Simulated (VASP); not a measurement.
CuAu, 16 atoms in the cell. The typed cell holds 16 atoms: a = 6.834 Å, b = 6.797 Å, c = 6.796 Å, α = 111.24°, β = 110.96°, γ = 106.05°. 

| Quantity | Value |
| --- | --- |
| Program | VASP 6.6.1 |
| Task | single point |
| Functional | PBE |
| Potentials or basis | VASP PAW PBE potentials, release 64 (Cu, Au) |
| Cutoff | 520 eV |
| k mesh | 3 × 3 × 3 |
| Occupations | gaussian, width 0.1 eV |
| Spin | no spin polarisation |
| Dipole correction | no |
| Further INCAR settings | LREAL = Auto; ALGO = Fast; EDIFF = 1e-07; NBANDS = 102; ISYM = 0 |

Potentials or basis: VASP PAW PBE potentials, release 64 (Cu, Au).

Launch:

```console
$ cat potpaw_PBE.64/Cu/POTCAR potpaw_PBE.64/Au/POTCAR > POTCAR
$ mpirun -np 1 vasp_std > vasp.out
```

Hardware: 1 thread of Intel Xeon 8259CL, on a shared host.

Problem. Estimate the wall time of this run.

Solution. It took 52 min on 1 thread of Intel Xeon 8259CL, with other jobs on the host, peak memory 0.54 GiB. Counts: scf iterations 28, k points 14.
